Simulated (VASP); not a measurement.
# BaSc2C2 (P4/mmm) in VASP: single point with PBE

Aim: the single point of BaSc2C2 with PBE.

All numbers are computed with VASP 6.6.1; they aren't measurements. Logs are shortened: lines on timing, memory, paths and dates and some standing lists are left out, and cuts for length are marked.

## 1. The cell of the first run

The structure is tetragonal, space group P4/mmm (No. 123). Conventional cell: a = 4.270 Å, b = 4.270 Å, c = 6.064 Å, α = 90.00°, β = 90.00°, γ = 90.00°. Ba (site symmetry 4/mmm) has 8 Sc at 3.71 Å and 16 C at 3.76 to 4.87 Å and 4 Ba at 4.27 Å within 4.9 Å. Within 3.1 Å of Sc (site symmetry mmm) lie 4 C at 2.28 Å and 4 Sc at 3.02 Å. Within 2.1 Å of C (site symmetry 4mm) lie 1 C at 1.58 Å.

The cell was generated, and may not be a known phase.

## 2. Single point, PBE

INCAR

```
SYSTEM = BaSc2C2
ALGO = Normal
EDIFF = 1E-6
ENCUT = 520
GGA = PE
ISIF = 2
ISMEAR = 0
LASPH = .TRUE.
LCHARG = .FALSE.
LREAL = .FALSE.
LWAVE = .FALSE.
NBANDS = 28
NELM = 100
PREC = Accurate
SIGMA = 0.1
```

KPOINTS

```
k-points
0
G
  10 10 6
  0 0 0
```

POSCAR

```
BaSc2C2
1.0
    4.2700168962      0.0000000000      0.0000000000
    0.0000000000      4.2700168962      0.0000000000
    0.0000000000      0.0000000000      6.0643689261
Ba Sc C
1 2 2
Direct
    0.0000000000      0.0000000000      0.0000000000
    0.5000000000      0.0000000000      0.5000000000
    0.0000000000      0.5000000000      0.5000000000
    0.5000000000      0.5000000000      0.6306203920
    0.5000000000      0.5000000000      0.3693796080
```

Potentials or basis: VASP PAW PBE potentials, release 64 (Ba_sv, Sc_sv, C).

The run is started by

```console
$ cat potpaw_PBE.64/Ba_sv/POTCAR potpaw_PBE.64/Sc_sv/POTCAR potpaw_PBE.64/C/POTCAR > POTCAR
$ mpirun -np 1 vasp_std > vasp.out
```

OUTCAR:

```text
SYSTEM = BaSc2C2
   EDIFF = 1E-6
   ENCUT = 520
   GGA = PE
   ISIF = 2
   ISMEAR = 0
   LASPH = .TRUE.
   LREAL = .FALSE.
   NELM = 100
   PREC = Accurate

 ion  position               nearest neighbor table
   1  0.000  0.000  0.000-   2 3.71   3 3.71   2 3.71   3 3.71   3 3.71   3 3.71   2 3.71   2 3.71

   2  0.500  0.000  0.500-   4 2.28   5 2.28   4 2.28   5 2.28   3 3.02   3 3.02   3 3.02   3 3.02
                             1 3.71   1 3.71   1 3.71   1 3.71
   3  0.000  0.500  0.500-   4 2.28   5 2.28   4 2.28   5 2.28   2 3.02   2 3.02   2 3.02   2 3.02
                             1 3.71   1 3.71   1 3.71   1 3.71
   4  0.500  0.500  0.631-   5 1.58   3 2.28   2 2.28   2 2.28   3 2.28
   5  0.500  0.500  0.369-   4 1.58   3 2.28   2 2.28   2 2.28   3 2.28

  LATTYP: Found a simple tetragonal cell.
 ALAT       =     4.2700168962
 C/A-ratio  =     1.4202212950

  Lattice vectors:

 A1 = (   4.2700168962,   0.0000000000,   0.0000000000)
 A2 = (   0.0000000000,   4.2700168962,   0.0000000000)
 A3 = (   0.0000000000,   0.0000000000,   6.0643689261)

Analysis of symmetry for initial positions (statically):
=====================================================================
 Subroutine PRICEL returns:
 Original cell was already a primitive cell.

 Routine SETGRP: Setting up the symmetry group for a
 simple tetragonal supercell.

 Subroutine GETGRP returns: Found 16 space group operations
 (whereof 16 operations were pure point group operations)
 out of a pool of 16 trial point group operations.

The static configuration has the point symmetry D_4h.

Analysis of symmetry for dynamics (positions and initial velocities):
=====================================================================
 Subroutine PRICEL returns:
 Original cell was already a primitive cell.

 Routine SETGRP: Setting up the symmetry group for a
 simple tetragonal supercell.

 Subroutine GETGRP returns: Found 16 space group operations
 (whereof 16 operations were pure point group operations)
 out of a pool of 16 trial point group operations.

The dynamic configuration has the point symmetry D_4h.

 Subroutine INISYM returns: Found 16 space group operations
 (whereof 16 operations are pure point group operations),
 and found     1 'primitive' translations

----------------------------------------------------------------------------------------
[... 92 lines left out ...]
   ICHARG =      2    charge: 1-file 2-atom 10-const
   ISPIN  =      1    spin polarized calculation?
   LNONCOLLINEAR =      F non collinear calculations
   LSORBIT =      F    spin-orbit coupling
   LASPH  =      T    aspherical Exc in radial PAW
   ENCUT  =  520.0 eV  38.22 Ry    6.18 a.u.   7.94  7.94 11.28*2*pi/ulx,y,z
   NELM   =    100;   NELMIN=  2; NELMDL= -5     # of ELM steps
   EDIFF  = 0.1E-05   stopping-criterion for ELM
   LREAL  =      F    real-space projection
[... 7 lines left out ...]
   TEBEG  =    0.0;   TEEND  =   0.0 temperature during run
   PSTRESS=    0.0 pullay stress
   NELECT =      40.0000    total number of electrons
   NUPDOWN=      -1.0000    fix difference up-down
   EMIN   =  10.00;   EMAX   =-10.00  energy-range for DOS
   EFERMI =   0.00;   METHOD = LEGACY
   ISMEAR =     0;   SIGMA  =   0.10  broadening in eV -4-tet -1-fermi 0-gaus
   EFERMI_NEDOS =   21; number of points for ismear=-14 and -15
   IALGO  =     38    algorithm
   IMIX   =      4    mixing-type and parameters
     AMIX     =   0.40;   BMIX     =  1.00
     AMIX_MAG =   1.60;   BMIX_MAG =  1.00
  volume/ion in A,a.u.               =      22.11       149.24
  Fermi-wavevector in a.u.,A,eV,Ry     =   1.166487  2.204341 18.513337  1.360692
  Thomas-Fermi vector in A             =   2.302999
   LORBIT       =      0    0 simple, 1 ext, 2 COOP (PROOUT), +10 PAW based schemes
   GGA     = PE    functional components
   LHFCALC =     F    Hartree Fock is set to
   AEXX    =    0.0000 exact exchange contribution
   IVDW    =     0    specifies the selected vdW correction
   LEPSILON=     F    determine dielectric tensor
   LRPA    =     F    only Hartree local field effects (RPA)
 non-spin polarized calculation
 Gauss-broadening in eV      SIGMA  =   0.10
  energy-cutoff  :      520.00
  volume of cell :      110.57
 maximum number of plane-waves:      3048
 NGX is ok and might be reduce to    32

 number of electron      40.0000007 magnetization

 Free energy of the ion-electron system (eV)
  ---------------------------------------------------
  ext. energy  EPLUGINS =         0.00000000
  ---------------------------------------------------
  free energy    TOTEN  =       -32.07648661 eV

  energy without entropy =      -32.06742111  energy(sigma->0) =      -32.07195386

 E-fermi :   3.6798     XC(G=0):  -9.3148

 val. band max:        3.6543479317   @ k =   0.5000   0.1000   0.0000
 cond. band min:       3.6866244479   @ k =   0.4000   0.1000   0.0000
 fundamental gap:      0.0322765162
 Fermi energy:         3.6797737284

 k-point     1 :       0.0000    0.0000    0.0000
  band No.  band energies     occupation
      1     -45.4625      2.00000
      2     -45.3530      2.00000
      3     -25.2163      2.00000
      4     -24.3227      2.00000
      5     -24.3227      2.00000
      6     -24.1803      2.00000
[... 733 lines left out ...]
     27       6.4911      0.00000
     28       7.0634      0.00000

 [... further k-points ...]

------------------------ aborting loop because EDIFF is reached ----------------------------------------

  FORCE on cell =-STRESS in cart. coord.  units (eV):
  Direction    XX          YY          ZZ          XY          YZ          ZX
  --------------------------------------------------------------------------------------
  -------------------------------------------------------------------------------------
  Total        0.3074802      0.3074802      0.2410181      0.0000000      0.0000000      0.0000000
  in kB        4.4553614      4.4553614      3.4923309      0.0000000      0.0000000      0.0000000
  external PRESSURE =       4.1343512 kB  Pullay stress =       0.0000000 kB

 VOLUME and BASIS-vectors are now :
 -----------------------------------------------------------------------------
  energy-cutoff  :      520.00
  volume of cell :      110.57
      direct lattice vectors                 reciprocal lattice vectors
     4.270016896  0.000000000  0.000000000     0.234191111  0.000000000  0.000000000
     0.000000000  4.270016896  0.000000000     0.000000000  0.234191111  0.000000000
     0.000000000  0.000000000  6.064368926     0.000000000  0.000000000  0.164897620

 POSITION                                       TOTAL-FORCE (eV/Angst)
 -----------------------------------------------------------------------------------
      0.00000      0.00000      0.00000         0.000000      0.000000      0.000000
      2.13501      0.00000      3.03218         0.000000      0.000000      0.000000
      0.00000      2.13501      3.03218         0.000000      0.000000      0.000000
      2.13501      2.13501      3.82431         0.000000      0.000000      0.045232
      2.13501      2.13501      2.24005         0.000000      0.000000     -0.045232
 -----------------------------------------------------------------------------------
    total drift:                                0.000000      0.000000     -0.000000

  FREE ENERGIE OF THE ION-ELECTRON SYSTEM (eV)
  ---------------------------------------------------
  free  energy   TOTEN  =       -32.0764866067 eV

  energy  without entropy=      -32.0674211092  energy(sigma->0) =      -32.07195386
```

stdout:

```text
POSCAR found type information on POSCAR BaScC
 POSCAR found :  3 types and       5 ions
 scaLAPACK will be used
 LDA part: xc-table for (Slater+PW92), standard interpolation
 POSCAR, INCAR and KPOINTS ok, starting setup
 FFT: planning ... GRIDC
 FFT: planning ... GRID_SOFT
 FFT: planning ... GRID
 WAVECAR not read
 entering main loop
```

It took 4.3 min on 1 thread of Intel Xeon 6975P-C (Granite Rapids), shared host; peak memory 0.4 GiB.

Results:

| Quantity | Value |
| --- | --- |
| Free energy | -32.0765 eV |
| Pressure | 0.4 GPa |
| Largest force | 0.045 eV/Å |
| Band gap on the k mesh | zero (bands 20 and 21 overlap by 0.39 eV) |

Forces on the atoms (eV/Å):
```
Ba   0.000  0.000  0.000
Sc   0.000  0.000  0.000
Sc   0.000  0.000  0.000
C    0.000  0.000  0.045
C    0.000  0.000 -0.045
```

Stress tensor (GPa, compression positive):
```
0.45 0.00 0.00
0.00 0.45 0.00
0.00 0.00 0.35
```

Caveat: spin-orbit coupling is left out, which moves the levels of the heavy elements.

The gap in the log of VASP goes by the Fermi energy; the results here count the filled bands.